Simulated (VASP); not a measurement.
Crystal: CdSe.

```
Cd Se
1.0
     0.00000    3.05000    3.05000
     3.05000    0.00000    3.05000
     3.05000    3.05000    0.00000
Cd Se
1 1
Direct
  0.00000 0.00000 0.00000
  0.25000 0.25000 0.25000
```

| Quantity | Value |
| --- | --- |
| Program | VASP 6.6.1 |
| Task | relaxation of cell and atoms |
| Functional | LDA |
| Potentials or basis | VASP PAW LDA potentials, release 64 (Cd, Se) |
| Cutoff | 500 eV |
| k mesh | 10 × 10 × 10 |
| Occupations | gaussian, width 0.02 eV |
| Spin | no spin polarisation |

At the start: pressure -2.0 GPa; volume 28.37 Å³/atom.

**Question.** How do energy, volume and symmetry change on relaxing?

**Answer.** Over 3 steps the energy falls by 6.7 meV/atom and the volume is 27.33 Å³/atom (-3.7 %); space group F-43m (No. 216, to 0.1 Å) before and after.

Step by step:
| step | energy change (eV) | largest force (eV/Å) | pressure (GPa) | volume (Å³) |
| --- | --- | --- | --- | --- |
| 1 | 0.0000 | 0.0000 | -1.98 | 56.75 |
| 2 | -0.0114 | 0.0000 | 0.83 | 53.91 |
| 3 | -0.0133 | 0.0000 | 0.00 | 54.66 |

Final structure:
```cif
data_structure
_symmetry_space_group_name_H-M 'P 1'
_symmetry_Int_Tables_number 1
_cell_length_a 4.2599
_cell_length_b 4.2599
_cell_length_c 4.2599
_cell_angle_alpha 60.000
_cell_angle_beta 60.000
_cell_angle_gamma 60.000
_cell_volume 54.66
loop_
_atom_site_label
_atom_site_type_symbol
_atom_site_fract_x
_atom_site_fract_y
_atom_site_fract_z
_atom_site_occupancy
Cd1 Cd 0.00000 0.00000 0.00000 1
Se1 Se 0.25000 0.25000 0.25000 1
```

Timing: the LDA cell relaxation behind this (2 atoms in its input) took 39 s of wall time on one MPI rank of Intel Xeon 8481C. Launch command: `mpirun -np 1 vasp_std > vasp.out`. The host was shared with other jobs.
